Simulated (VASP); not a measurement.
Here is a VASP 6.6.1 calculation.

The input INCAR:

```
PREC = Accurate
ENCUT = 520
EDIFF = 1E-7
ISMEAR = 0
SIGMA = 0.1
LREAL = F
LASPH = T
NELM = 150
ALGO = Normal
ISIF = 2
LWAVE = F
LCHARG = F
LMAXMIX = 4
LDAU = T
LDAUTYPE = 2
LDAUL = -1 -1 2
LDAUU = 0 0 6
LDAUJ = 0 0 0
LDAUPRINT = 1
GGA = PE
NBANDS = 30
```

KPOINTS

```
regular mesh
0
Gamma
  3 3 4
```

Contents of POSCAR:

```
ScCd2P2
1.0
    5.7299130000      1.2159300000      0.6161380000
    0.8625020000      4.8811750000     -0.7307630000
    1.2458780000     -0.1480830000      4.6144380000
Cd P Sc
2 2 1
Direct
    0.5244472765      0.5126352054      0.0687136645
    0.8939658689      0.2867874636      0.3870985643
    0.0953509163      0.8064155991      0.5828873114
    0.9738611635      0.7591791909      0.1285123332
    0.4249430317      0.0118617433      0.7134122451
```

Potentials or basis: VASP PAW PBE potentials, release 64 (Cd, P, Sc_sv).

The run is started by

```console
$ cat potpaw_PBE.64/Cd/POTCAR potpaw_PBE.64/P/POTCAR potpaw_PBE.64/Sc_sv/POTCAR > POTCAR
$ mpirun -np 1 vasp_std > vasp.out
```

Question: Predict the largest force.

Answer: 0.971 eV/Å.

Question: Predict the pressure.

Answer: -2.5 GPa.

Stress tensor (GPa, compression positive):
```
-2.01 -0.64  1.15
-0.64 -1.88  1.36
 1.15  1.36 -3.75
```

Caveat: the k points lie up to 0.47 Å⁻¹ apart, too coarse for converged energies and pressures of a metal; U without spin polarisation on a metal has little footing; the U is typed as a test and isn't derived for this compound.

Time and hardware: the PBE+U single point behind this (5 atoms in its input) needed 95 s of wall time on one MPI rank of AMD EPYC (Zen 3). The host was shared, so the time is rough.
